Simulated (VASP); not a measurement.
# V (Im-3m) in VASP: further runs, part 2 of 2

VASP 6.6.1. The steps go on from the part before.

## Step 4: Single point, PBEsol, collinear spin, ferromagnetic start

This run uses another cell than the first one, of 14.61 Å³/atom, 1.121 times its volume.

INCAR

```
SYSTEM = V
ALGO = Normal ; EDIFF = 1E-6
ENCUT = 520 ; GGA = PS
ISIF = 2 ; ISMEAR = 0
ISPIN = 2 ; LASPH = .True.
LCHARG = .False. ; LMAXMIX = 4
LORBIT = 11 ; LREAL = .False.
LWAVE = .False. ; MAGMOM = 2
NBANDS = 16 ; NELM = 150
PREC = Accurate ; SIGMA = 0.1
```

KPOINTS

```
k-points
0
Gamma
  8 8 8
  0 0 0
```

POSCAR

```
V
1.0
   -1.5400590627      1.5400590627      1.5400590627
    1.5400590627     -1.5400590627      1.5400590627
    1.5400590627      1.5400590627     -1.5400590627
V
1
Direct
    0.0000000000      0.0000000000      0.0000000000
```

Potentials or basis: VASP PAW PBE potentials, release 64 (V_sv).

Launch:

```console
cat potpaw_PBE.64/V_sv/POTCAR > POTCAR
mpirun -np 1 vasp_std > vasp.out
```

OUTCAR:

```text
SYSTEM = V
   EDIFF = 1E-6
   ENCUT = 520
   GGA = PS
   ISIF = 2
   ISMEAR = 0
   ISPIN = 2
   LASPH = .True.
   LORBIT = 11
   LREAL = .False.
   NELM = 150
   PREC = Accurate

 ion  position               nearest neighbor table
   1  0.000  0.000  0.000-

  LATTYP: Found a body centered cubic cell.
 ALAT       =     3.0801181254

  Lattice vectors:

[... 1118 lines left out ...]

  FORCE on cell =-STRESS in cart. coord.  units (eV):
  Direction    XX          YY          ZZ          XY          YZ          ZX
  --------------------------------------------------------------------------------------
  -------------------------------------------------------------------------------------
  Total       -1.7753105     -1.7753105     -1.7753105     -0.0000000      0.0000000      0.0000000
  in kB     -194.6761632   -194.6761632   -194.6761632     -0.0000000      0.0000000      0.0000000
  external PRESSURE =    -194.6761632 kB  Pullay stress =       0.0000000 kB

 VOLUME and BASIS-vectors are now :
 -----------------------------------------------------------------------------
  energy-cutoff  :      520.00
  volume of cell :       14.61
      direct lattice vectors                 reciprocal lattice vectors
    -1.540059063  1.540059063  1.540059063     0.000000000  0.324662873  0.324662873
     1.540059063 -1.540059063  1.540059063     0.324662873  0.000000000  0.324662873
     1.540059063  1.540059063 -1.540059063     0.324662873  0.324662873  0.000000000

 POSITION                                       TOTAL-FORCE (eV/Angst)
 -----------------------------------------------------------------------------------
      0.00000      0.00000      0.00000        -0.000000     -0.000000      0.000000
 -----------------------------------------------------------------------------------
    total drift:                                0.000000     -0.000000      0.000000

  FREE ENERGIE OF THE ION-ELECTRON SYSTEM (eV)
  ---------------------------------------------------
  free  energy   TOTEN  =        -9.5397694627 eV

  energy  without entropy=       -9.5279024006  energy(sigma->0) =       -9.53383593

 total charge

# of ion       s       p       d       tot
------------------------------------------
    1        2.320   6.190   3.024  11.534

 magnetization (x)

# of ion       s       p       d       tot
------------------------------------------
    1        0.000   0.000   0.000   0.000
```

OSZICAR:

```text
N       E                     dE             d eps       ncg     rms          rms(c)
DAV:   1     0.950063614278E+02    0.95006E+02   -0.64506E+03  1856   0.874E+02
DAV:   2    -0.908261789098E+01   -0.10409E+03   -0.10021E+03  2088   0.273E+02
DAV:   3    -0.106868665099E+02   -0.16042E+01   -0.16025E+01  2080   0.370E+01
DAV:   4    -0.106934095605E+02   -0.65431E-02   -0.65430E-02  2272   0.249E+00
DAV:   5    -0.106934701614E+02   -0.60601E-04   -0.60601E-04  2112   0.223E-01    0.192E+01
DAV:   6    -0.951431369500E+01    0.11792E+01   -0.21396E+00  1896   0.239E+01    0.243E+00
DAV:   7    -0.954209344188E+01   -0.27780E-01   -0.13052E-01  1976   0.321E+00    0.162E+00
DAV:   8    -0.954232109441E+01   -0.22765E-03   -0.58397E-03  2016   0.890E-01    0.806E-01
DAV:   9    -0.953935159162E+01    0.29695E-02   -0.14522E-03  2096   0.453E-01    0.155E-01
DAV:  10    -0.953964067298E+01   -0.28908E-03   -0.66031E-04  2008   0.246E-01    0.604E-02
DAV:  11    -0.953969720674E+01   -0.56534E-04   -0.44777E-05  2160   0.570E-02    0.363E-02
DAV:  12    -0.953973705299E+01   -0.39846E-04   -0.12706E-05  2080   0.244E-02    0.246E-02
DAV:  13    -0.953974599456E+01   -0.89416E-05   -0.84166E-07  1480   0.690E-03    0.206E-02
DAV:  14    -0.953976727142E+01   -0.21277E-04   -0.20998E-05  2056   0.268E-02    0.564E-03
DAV:  15    -0.953976913803E+01   -0.18666E-05   -0.29567E-06  2000   0.103E-02    0.191E-03
DAV:  16    -0.953976946274E+01   -0.32471E-06   -0.12047E-07   960   0.349E-03
   1 F= -.95397695E+01 E0= -.95338359E+01  d E =-.118671E-01  mag=    -0.0000
```

stdout:

```text
POSCAR found type information on POSCAR V
 POSCAR found :  1 types and       1 ions
 scaLAPACK will be used
 -----------------------------------------------------------------------------
|                                                                             |
|                                                                             |
|     You enforced a specific xc type in the INCAR file but a different       |
|     I HOPE YOU KNOW WHAT YOU ARE DOING!                                     |
|                                                                             |
 -----------------------------------------------------------------------------

 LDA part: xc-table for (Slater+PW92), standard interpolation
 POSCAR, INCAR and KPOINTS ok, starting setup
 FFT: planning ... GRIDC
 FFT: planning ... GRID_SOFT
 FFT: planning ... GRID
 WAVECAR not read
 entering main loop
```

It took 25 s on 1 thread of Intel Xeon Platinum 8259CL at 2.50GHz (Skylake/Cascade Lake), shared host; peak memory 0.13 GiB.

Results:

```yaml
Free_energy: -9.5398 eV
Pressure: -19.5 GPa
Net_moment: 0.00 μB per cell
Valence_electrons_inside_the_program's_atomic_spheres: V 11.53
```

Caveat: the k points lie up to 0.36 Å⁻¹ apart; the PAW data sets were made with another functional, which shifts forces and pressure a little.

## Step 5: Relaxation of cell and atoms, PBEsol

This run uses another cell than the first one, of 14.61 Å³/atom, 1.121 times its volume.

INCAR

```
ALGO = Normal ; EDIFF = 1E-6
EDIFFG = -0.05 ; ENCUT = 600
GGA = PS ; IBRION = 2
ISIF = 3 ; ISMEAR = 0
LASPH = T ; LCHARG = F
LREAL = F ; LWAVE = F
NELM = 100 ; NSW = 80
PREC = Accurate ; SIGMA = 0.1
```

KPOINTS

```
k-points
0
Gamma
  10 10 10
```

POSCAR is that of step 4.

Launch:

```console
cat potpaw_PBE.64/V_sv/POTCAR > POTCAR
mpirun -np 1 vasp_std > vasp.out
```

Wall time 28 s (1 thread of Intel Xeon Platinum 8259CL at 2.50GHz (Skylake/Cascade Lake), shared host); peak memory 0.15 GiB.

It converged, with:

```yaml
Free_energy: -9.6360 eV
Relaxed_volume: 13.04 Å³/atom
Relaxed_cell: a = 2.568 Å, b = 2.568 Å, c = 2.568 Å, α = 109.47°, β = 109.47°, γ = 109.47°
Space_group_after_relaxing_to_0.05_Å: Im-3m (No. 229)
Energy_gained_by_relaxing: 98.7 meV/atom
Ionic_steps: 4
Pressure_after_relaxing: -0.1 GPa
```

The path:
```csv
step,energy change (eV),largest force (eV/Å),pressure (GPa),volume (Å³)
1,0.0000,0.0000,-18.36,14.61
2,0.0653,0.0000,34.02,11.35
3,-0.0986,0.0000,-0.78,13.09
4,-0.0987,0.0000,-0.07,13.04
```

Final structure:
```
CELL_PARAMETERS angstrom
-1.48286 1.48286 1.48286
1.48286 -1.48286 1.48286
1.48286 1.48286 -1.48286
ATOMIC_POSITIONS crystal
V 0.00000 0.00000 0.00000
```

Levels at points of the mesh, in eV from the Fermi level:
| k point | band 3 | band 4 | band 5 | band 6 | band 7 | band 8 | band 9 | band 10 |
| --- | --- | --- | --- | --- | --- | --- | --- | --- |
| (0.00, 0.00, 0.00) | -36.82 | -36.82 | -6.66 | 0.39 | 0.39 | 0.39 | 2.48 | 2.48 |
| (0.50, 0.00, 0.00) | -37.13 | -36.83 | -3.30 | -1.22 | 1.77 | 2.49 | 2.86 | 4.28 |
| (0.50, 0.50, 0.50) | -37.50 | -37.50 | -3.17 | -3.17 | 3.87 | 3.87 | 3.87 | 10.49 |

Caveat: the PAW data sets were made with another functional, which shifts forces and pressure a little.

## Step 6: Single point, PBEsol

This run uses another cell than the first one, of 12.95 Å³/atom, 0.994 times its volume.

INCAR

```
ALGO = Normal
EDIFF = 1E-7
ENCUT = 520
GGA = PS
ISIF = 2
ISMEAR = 0
LASPH = True
LCHARG = False
LREAL = False
LWAVE = False
NBANDS = 12
NELM = 60
PREC = Accurate
SIGMA = 0.1
```

KPOINTS

```
k-points
0
Gamma
  20 20 20
```

POSCAR

```
V
1.0
   -1.4794358475      1.4794358475      1.4794358475
    1.4794358475     -1.4794358475      1.4794358475
    1.4794358475      1.4794358475     -1.4794358475
V
1
Direct
    0.0000000000      0.0000000000      0.0000000000
```

Potentials or basis: VASP PAW PBE potentials, release 64 (V_sv).

Launch:

```console
cat potpaw_PBE.64/V_sv/POTCAR > POTCAR
mpirun -np 1 vasp_std > vasp.out
```

Wall time 47 s (1 thread of Intel Xeon Platinum 8259CL at 2.50GHz (Skylake/Cascade Lake), shared host); peak memory 0.15 GiB.

The run converged. Its results:

* Free energy: -9.6391 eV
* Pressure: 0.2 GPa

Levels at points of the mesh, in eV from the Fermi level:
| k point | band 4 | band 5 | band 6 | band 7 | band 8 | band 9 | band 10 | band 11 |
| --- | --- | --- | --- | --- | --- | --- | --- | --- |
| (0.00, 0.00, 0.00) | -36.76 | -6.67 | 0.42 | 0.42 | 0.42 | 2.53 | 2.53 | 20.80 |
| (0.50, 0.00, 0.00) | -36.77 | -3.32 | -1.21 | 1.80 | 2.54 | 2.92 | 4.36 | 10.68 |
| (0.50, 0.50, 0.50) | -37.46 | -3.19 | -3.19 | 3.94 | 3.94 | 3.94 | 10.56 | 10.56 |

Caveat: the PAW data sets were made with another functional, which shifts forces and pressure a little.

## Step 7: Overview

```tsv
task	spin	cell	k mesh	cutoff (eV)	gap on the mesh (eV)	pressure (GPa)	relaxed volume (Å³/atom)
relaxation of cell and atoms	off	relaxed from a = 2.568 Å, angles 109.5°, 1 atom	20 × 20 × 20	600	none	0.0	12.96
single point	off	a = 2.568 Å, angles 109.5°, 1 atom	10 × 10 × 10	520	none	0.2	-
single point	collinear, ferromagnetic start	a = 2.667 Å, angles 109.5°, 1 atom	8 × 8 × 8	520	none	-19.5	-
relaxation of cell and atoms	off	relaxed from a = 2.667 Å, angles 109.5°, 1 atom	10 × 10 × 10	600	none	-0.1	13.04
single point	off	a = 2.562 Å, angles 109.5°, 1 atom	20 × 20 × 20	520	none	0.2	-
```

Alike in all rows: level PBEsol; potentials or basis VASP PAW PBE potentials, release 64 (V_sv); smearing gaussian 0.1 eV.

Caveats: some runs use coarse meshes; the PAW data sets were made with another functional, which shifts forces and pressure a little.

Total energies depend on the potentials used, so only differences within one code and one set of settings carry meaning.
